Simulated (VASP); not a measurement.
# PdI2Cl6 (Fm-3m) in VASP: single point with PBE

Aim: the single point of PdI2Cl6 with PBE.

All numbers are computed with VASP 6.6.1; they aren't measurements. Logs are shortened: lines on timing, memory, paths and dates and some standing lists are left out, and cuts for length are marked.

### Step 1. The cell of the first run

It takes space group Fm-3m (No. 225, cubic). The conventional cell has a = 9.777 Å, b = 9.777 Å, c = 9.777 Å, α = 90.00°, β = 90.00°, γ = 90.00°. Pd (site symmetry m-3m) has 6 Cl at 2.25 Å within 3.0 Å. I (site symmetry -43m) has 12 Cl at 3.46 Å and 4 Pd at 4.23 Å within 4.6 Å. Cl (site symmetry 4mm) has 1 Pd at 2.25 Å within 3.0 Å.

### Step 2. Single point, PBE

File INCAR:

```
ALGO = Normal
EDIFF = 1E-6
ENCUT = 500
GGA = PE
GGA_COMPAT = False
ISIF = 2
ISMEAR = 0
LASPH = True
LCHARG = False
LREAL = False
LWAVE = False
NBANDS = 43
NELM = 120
PREC = Accurate
SIGMA = 0.0107
```

File KPOINTS:

```
k-points
0
Gamma
  5 5 5
```

File POSCAR:

```
PdI2Cl6
1.0
    0.0000000000      4.8885860000      4.8885860000
    4.8885860000      0.0000000000      4.8885860000
    4.8885860000      4.8885860000      0.0000000000
Pd I Cl
1 2 6
Direct
    0.0000000000      0.0000000000      0.0000000000
    0.2500000000      0.2500000000      0.2500000000
    0.7500000000      0.7500000000      0.7500000000
    0.7700000000      0.2300000000      0.2300000000
    0.2300000000      0.7700000000      0.2300000000
    0.2300000000      0.7700000000      0.7700000000
    0.7700000000      0.2300000000      0.7700000000
    0.2300000000      0.2300000000      0.7700000000
    0.7700000000      0.7700000000      0.2300000000
```

Potentials or basis: VASP PAW PBE potentials, release 64 (Pd, I, Cl).

The run is started by

```bash
> cat potpaw_PBE.64/Pd/POTCAR potpaw_PBE.64/I/POTCAR potpaw_PBE.64/Cl/POTCAR > POTCAR
> mpirun -np 1 vasp_std > vasp.out
```

OUTCAR:

```text
EDIFF = 1E-6
   ENCUT = 500
   GGA = PE
   ISIF = 2
   ISMEAR = 0
   LASPH = True
   LREAL = False
   NELM = 120
   PREC = Accurate

 ion  position               nearest neighbor table
   1  0.000  0.000  0.000-   4 2.25   5 2.25   6 2.25   7 2.25   8 2.25   9 2.25
   2  0.250  0.250  0.250-
   3  0.750  0.750  0.750-
   4  0.770  0.230  0.230-   1 2.25
   5  0.230  0.770  0.230-   1 2.25
   6  0.230  0.770  0.770-   1 2.25
   7  0.770  0.230  0.770-   1 2.25
   8  0.230  0.230  0.770-   1 2.25
   9  0.770  0.770  0.230-   1 2.25

  LATTYP: Found a face centered cubic cell.
 ALAT       =     9.7771720000

  Lattice vectors:

 A1 = (   0.0000000000,   4.8885860000,   4.8885860000)
 A2 = (   4.8885860000,   0.0000000000,   4.8885860000)
 A3 = (   4.8885860000,   4.8885860000,   0.0000000000)

Analysis of symmetry for initial positions (statically):
=====================================================================
 Subroutine PRICEL returns:
 Original cell was already a primitive cell.

 Routine SETGRP: Setting up the symmetry group for a
 face centered cubic supercell.

 Subroutine GETGRP returns: Found 48 space group operations
 (whereof 48 operations were pure point group operations)
 out of a pool of 48 trial point group operations.

The static configuration has the point symmetry O_h .

Analysis of symmetry for dynamics (positions and initial velocities):
=====================================================================
 Subroutine PRICEL returns:
 Original cell was already a primitive cell.

 Routine SETGRP: Setting up the symmetry group for a
 face centered cubic supercell.

 Subroutine GETGRP returns: Found 48 space group operations
 (whereof 48 operations were pure point group operations)
 out of a pool of 48 trial point group operations.

The dynamic configuration has the point symmetry O_h .

 Subroutine INISYM returns: Found 48 space group operations
 (whereof 48 operations are pure point group operations),
 and found     1 'primitive' translations

[... 93 lines left out ...]
   EDIFF  = 0.1E-05   stopping-criterion for ELM
   LREAL  =      F    real-space projection
   EDIFFG = 0.1E-04   stopping-criterion for IOM
   NSW    =      0    number of steps for IOM
   IBRION =     -1    ionic relax: 0-MD 1-quasi-New 2-CG
   NFREE  =      0    steps in history (QN), initial steepest desc. (CG)
   ISIF   =      2    stress and relaxation
   ISYM   =      2    0-nonsym 1-usesym 2-fastsym
   POTIM  = 0.5000    time-step for ionic-motion
   TEBEG  =    0.0;   TEEND  =   0.0 temperature during run
   PSTRESS=    0.0 pullay stress
   NELECT =      66.0000    total number of electrons
   NUPDOWN=      -1.0000    fix difference up-down
   EMIN   =  10.00;   EMAX   =-10.00  energy-range for DOS
   EFERMI =   0.00;   METHOD = LEGACY
   ISMEAR =     0;   SIGMA  =   0.01  broadening in eV -4-tet -1-fermi 0-gaus
   EFERMI_NEDOS =   21; number of points for ismear=-14 and -15
   IALGO  =     38    algorithm
   IMIX   =      4    mixing-type and parameters
     AMIX     =   0.40;   BMIX     =  1.00
     AMIX_MAG =   1.60;   BMIX_MAG =  1.00
  volume/ion in A,a.u.               =      25.96       175.20
  Fermi-wavevector in a.u.,A,eV,Ry     =   1.074145  2.029840 15.698230  1.153787
  Thomas-Fermi vector in A             =   2.209965
   LORBIT       =      0    0 simple, 1 ext, 2 COOP (PROOUT), +10 PAW based schemes
   GGA     = PE    functional components
   LHFCALC =     F    Hartree Fock is set to
   AEXX    =    0.0000 exact exchange contribution
   IVDW    =     0    specifies the selected vdW correction
   LEPSILON=     F    determine dielectric tensor
   LRPA    =     F    only Hartree local field effects (RPA)
 non-spin polarized calculation
 Gauss-broadening in eV      SIGMA  =   0.01
  energy-cutoff  :      500.00
  volume of cell :      233.66
 maximum number of plane-waves:      5961
   NGX = 25   NGY = 25   NGZ = 25

 number of electron      65.9999998 magnetization

 Free energy of the ion-electron system (eV)
  ---------------------------------------------------
  ext. energy  EPLUGINS =         0.00000000
  ---------------------------------------------------
  free energy    TOTEN  =       -18.47466661 eV

  energy without entropy =      -18.47401256  energy(sigma->0) =      -18.47433959

 E-fermi :   2.6869     XC(G=0):  -8.9616

 val. band max:        2.6752404170   @ k =  -0.4000   0.4000   0.0000
 cond. band min:       2.6928026266   @ k =   0.4000   0.4000   0.0000
 fundamental gap:      0.0175622096
 Fermi energy:         2.6868646465

 k-point     1 :       0.0000    0.0000    0.0000
  band No.  band energies     occupation
      1     -12.9246      2.00000
      2     -11.9153      2.00000
      3     -11.9153      2.00000
      4     -11.9153      2.00000
      5     -11.8986      2.00000
      6     -11.8986      2.00000
[... 449 lines left out ...]
     42      11.3446      0.00000
     43      11.5761      0.00000

------------------------ aborting loop because EDIFF is reached ----------------------------------------

  FORCE on cell =-STRESS in cart. coord.  units (eV):
  Direction    XX          YY          ZZ          XY          YZ          ZX
  --------------------------------------------------------------------------------------
  -------------------------------------------------------------------------------------
  Total        5.7609104      5.7609104      5.7609104      0.0000000      0.0000000      0.0000000
  in kB       39.5022585     39.5022585     39.5022585      0.0000000      0.0000000      0.0000000
  external PRESSURE =      39.5022585 kB  Pullay stress =       0.0000000 kB

 VOLUME and BASIS-vectors are now :
 -----------------------------------------------------------------------------
  energy-cutoff  :      500.00
  volume of cell :      233.66
      direct lattice vectors                 reciprocal lattice vectors
     0.000000000  4.888586000  4.888586000    -0.102279064  0.102279064  0.102279064
     4.888586000  0.000000000  4.888586000     0.102279064 -0.102279064  0.102279064
     4.888586000  4.888586000  0.000000000     0.102279064  0.102279064 -0.102279064

 POSITION                                       TOTAL-FORCE (eV/Angst)
 -----------------------------------------------------------------------------------
      0.00000      0.00000      0.00000         0.000000     -0.000000     -0.000000
      2.44429      2.44429      2.44429         0.000000     -0.000000     -0.000000
      7.33288      7.33288      7.33288        -0.000000     -0.000000     -0.000000
      2.24875      4.88859      4.88859         1.102709     -0.000000     -0.000000
      4.88859      2.24875      4.88859         0.000000      1.102709     -0.000000
      7.52842      4.88859      4.88859        -1.102709     -0.000000     -0.000000
      4.88859      7.52842      4.88859         0.000000     -1.102709     -0.000000
      4.88859      4.88859      2.24875         0.000000     -0.000000      1.102709
      4.88859      4.88859      7.52842         0.000000     -0.000000     -1.102709
 -----------------------------------------------------------------------------------
    total drift:                                0.000000      0.000000      0.000000

  FREE ENERGIE OF THE ION-ELECTRON SYSTEM (eV)
  ---------------------------------------------------
  free  energy   TOTEN  =       -18.4746666143 eV

  energy  without entropy=      -18.4740125580  energy(sigma->0) =      -18.47433959
```

OSZICAR:

```text
N       E                     dE             d eps       ncg     rms          rms(c)
DAV:   1     0.457015055092E+03    0.45702E+03   -0.28323E+04   860   0.129E+03
DAV:   2     0.150226507133E+02   -0.44199E+03   -0.42646E+03  1117   0.248E+02
DAV:   3    -0.213469239176E+02   -0.36370E+02   -0.35898E+02   973   0.796E+01
[... 16 lines left out ...]
DAV:  20    -0.184746758318E+02    0.70605E-04   -0.94045E-05  1085   0.453E-02    0.647E-02
DAV:  21    -0.184746691416E+02    0.66902E-05   -0.17520E-05  1093   0.166E-02    0.312E-02
DAV:  22    -0.184746678312E+02    0.13104E-05   -0.89171E-07   629   0.475E-03    0.200E-02
DAV:  23    -0.184746665665E+02    0.12647E-05   -0.31242E-06   826   0.763E-03    0.204E-03
DAV:  24    -0.184746666143E+02   -0.47761E-07   -0.59434E-07   519   0.328E-03
   1 F= -.18474667E+02 E0= -.18474340E+02  d E =-.654056E-03
```

Wall time 7.5 min (1 thread of Intel Xeon 8481C, shared host); peak memory 0.39 GiB.

Results:

```
Free energy            : -18.4747 eV
Pressure               : 4.0 GPa
Largest force          : 1.103 eV/Å
Band gap on the k mesh : zero (bands 33 and 34 overlap by 0.62 eV)
```

Forces on the atoms (eV/Å):
```
Pd   0.000  0.000  0.000
I    0.000  0.000  0.000
I    0.000  0.000  0.000
Cl   1.103  0.000  0.000
Cl   0.000  1.103  0.000
Cl  -1.103  0.000  0.000
Cl   0.000 -1.103  0.000
Cl   0.000  0.000  1.103
Cl   0.000  0.000 -1.103
```

Levels at points of the mesh, in eV from the Fermi level:
```
           k point  band 29  band 30  band 31  band 32  band 33  band 34  band 35  band 36
(0.00, 0.00, 0.00)    -1.15     0.15     0.15     0.15     0.48     0.48     0.48     1.19
```

Caveat: the cell stands under pressure; spin-orbit coupling is left out, which moves the levels of the heavy elements; forces of over 1 eV/Å act on the atoms, so gaps and moduli don't describe the material at rest.
